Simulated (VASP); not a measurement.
Input of a VASP 6.6.1 run:

File INCAR:

```
SYSTEM = V2H
PREC     = Accurate       ! precision mode
ENCUT    = 520            ! plane-wave cutoff, eV
EDIFF    = 1E-6           ! SCF threshold, eV
ISMEAR   = 0              ! smearing method
SIGMA    = 0.1            ! smearing width, eV
LREAL    = .False.        ! projectors in reciprocal space
LASPH    = .True.         ! aspherical terms in the spheres
NELM     = 80             ! most SCF steps
ALGO     = Normal         ! electronic algorithm
ISIF     = 2              ! what is computed and relaxed
LWAVE    = .False.        ! write WAVECAR
LCHARG   = .False.        ! write CHGCAR
GGA      = PE             ! functional
NBANDS   = 36             ! bands
```

File KPOINTS:

```
regular mesh
0
Gamma
  6 6 6
  0 0 0
```

Contents of POSCAR:

```
V2H
1.0
    0.0000000000      3.3972656083      3.3972656083
    3.3972656083      0.0000000000      3.3972656083
    3.3972656083      3.3972656083      0.0000000000
V H
4 2
Direct
    0.6250000000      0.6250000000      0.6250000000
    0.1250000000      0.6250000000      0.6250000000
    0.6250000000      0.6250000000      0.1250000000
    0.6250000000      0.1250000000      0.6250000000
    0.0000000000      0.0000000000      0.0000000000
    0.2500000000      0.2500000000      0.2500000000
```

Potentials or basis: VASP PAW PBE potentials, release 64 (V_sv, H).

The run is started by

```console
$ cat potpaw_PBE.64/V_sv/POTCAR potpaw_PBE.64/H/POTCAR > POTCAR
$ mpirun -np 1 vasp_std > vasp.out
```

Question: Estimate the band gap on the k mesh.

Answer: Zero (bands 27 and 28 overlap by 0.77 eV).

Question: Estimate the pressure.

Answer: 0.6 GPa.

Cost: the PBE single point behind this (6 atoms in its input) took 54 s of wall time on one MPI rank of Intel Xeon Platinum 8375C (Ice Lake). The host was shared with other jobs.
